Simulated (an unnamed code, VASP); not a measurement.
# Bi in VASP and in the unnamed code

```
CELL_PARAMETERS angstrom
4.62490 0.00000 0.00000
0.00000 4.62737 0.00000
-0.05896 0.00000 6.41314
ATOMIC_POSITIONS crystal
Bi 0.80682 0.25000 0.25007
Bi 0.69344 0.25000 0.74996
Bi 0.30656 0.75000 0.25004
Bi 0.19318 0.75000 0.74993
```

Alike in both runs: functional PBEsol; k mesh 7 × 7 × 5; occupations fermi-dirac, width 0.05 eV; no spin polarisation.

The unnamed code relaxed the structure, and its values are those at the end. VASP's run is a single point on that final structure, the one shown.

```csv
,VASP,unnamed code
version,VASP 6.6.1,unnamed code
potentials or method,"VASP PAW PBE potentials, release 64 (Bi_d)","plane-wave PAW, scalar-relativistic"
plane-wave cutoff (eV),500,420
valence electrons in the cell,60,60
```

```csv
,VASP,unnamed code,unnamed code less VASP
pressure (GPa),-1.7,-1.7,+0.04
rms of the force components (eV/Å),0.007,0.006,-0.0004
```

VASP's potentials were made for PBE, not for PBEsol. With one functional, cell and mesh, what is left measures potentials, basis and numerics. The unnamed code's warnings: stress scf threshold loose.

Neither program's run includes spin-orbit coupling.

How long it took:

|  | VASP | unnamed code |
| --- | --- | --- |
| wall time | not given | 27 s |
| run on | 1 core | 1 thread |
| processor | virtual AMD Turin | Intel Xeon at 2.3 GHz |
| launch command | `mpirun -np 1 vasp_std > vasp.out` | `dft run input.yaml --threads 1 --pin off --max-ram 2560MiB --backend cpu --events-out ev --progress --plain --runs-dir out` |

Each time is that of a single run on a shared host, so it is rough. The unnamed code's time covers its whole relaxation, of 2 steps. The unnamed code was a development build. These times show the scale of the cost.
